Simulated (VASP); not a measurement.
Input of a VASP 6.6.1 run:

INCAR

```
SYSTEM = SrRu3
PREC = Accurate
ENCUT = 500
EDIFF = 1E-6
ISMEAR = 0
SIGMA = 0.1
LREAL = .False.
LASPH = .True.
NELM = 120
ALGO = Normal
ISIF = 2
LWAVE = .False.
LCHARG = .False.
GGA = PE
NBANDS = 34
GGA_COMPAT = .False.
```

The input KPOINTS:

```
regular mesh
0
Gamma
  4 4 4
  0 0 0
```

Contents of POSCAR:

```
SrRu3
1.0
    0.0000000000      3.2501798601      3.2501798601
    3.2501798601      0.0000000000      3.2501798601
    3.2501798601      3.2501798601      0.0000000000
Sr Ru
1 3
Direct
    0.5000000000      0.5000000000      0.5000000000
    0.2500000000      0.2500000000      0.2500000000
    0.7500000000      0.7500000000      0.7500000000
    0.0000000000      0.0000000000      0.0000000000
```

Potentials or basis: VASP PAW PBE potentials, release 64 (Sr_sv, Ru_pv).

Run with:

```sh
$ cat potpaw_PBE.64/Sr_sv/POTCAR potpaw_PBE.64/Ru_pv/POTCAR > POTCAR
$ mpirun -np 1 vasp_std > vasp.out
```

Estimate the pressure.

0.6 GPa.

Estimate the band gap on the k mesh.

zero (bands 26 and 27 overlap by 0.20 eV).

Caveat: the k points lie up to 0.42 Å⁻¹ apart.

Run time: the PBE single point behind this (4 atoms in its input) took 25 s (wall time) on one MPI rank of Intel Xeon 8481C. The host was shared with other jobs, which can slow a run.
